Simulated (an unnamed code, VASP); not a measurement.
Two plane-wave programs on In

```xyz
6
Lattice="5.8896 0.0000 0.0000 0.0000 5.5377 0.0000 0.0000 0.0000 19.4004" Properties=species:S:1:pos:R:3 pbc="T T T"
In    1.9632    4.1533    8.0000
In    3.9264    1.3844    8.0000
In    4.9080    4.1533    9.7002
In    0.9816    1.3844    9.7002
In    1.9632    4.1533   11.4004
In    3.9264    1.3844   11.4004
```

Alike in both runs: task single point; functional PBE; k mesh 6 × 6 × 1; occupations fermi-dirac, width 0.05 eV; no spin polarisation.

|  | VASP | unnamed code |
| --- | --- | --- |
| version | VASP 6.6.1 | unnamed code |
| potentials or method | VASP PAW PBE potentials, release 64 (In_d) | PAW with the unnamed code's default frozen-core files, scalar-relativistic |
| plane-wave cutoff (eV) | 520 | 420 |
| valence electrons in the cell | 78 | 78 |

```csv
,VASP,unnamed code,unnamed code less VASP
rms of the force components (eV/Å),0.069,0.069,0.0000
```

Atom by atom the forces differ by 0.001 eV/Å (rms over components). With one functional, cell and mesh, what is left measures potentials, basis and numerics.

Run times:

|  | VASP | unnamed code |
| --- | --- | --- |
| wall time | not given | 23 s |
| run on | 2 cores (one MPI rank each) | 2 threads |
| processor | AMD EPYC 7R32 (Zen 2) | Arm Neoverse V1 |
| launch command | `mpirun -np 2 vasp_std > vasp.out` | `dft run input.yaml --threads 2 --pin off --max-ram 4096MiB --backend cpu --events-out ev --progress --plain --runs-dir out` |

Each run was timed once on a shared host, so it is rough. A time includes anything else that the run computed. The unnamed code was a development build. These times show the scale of the cost.
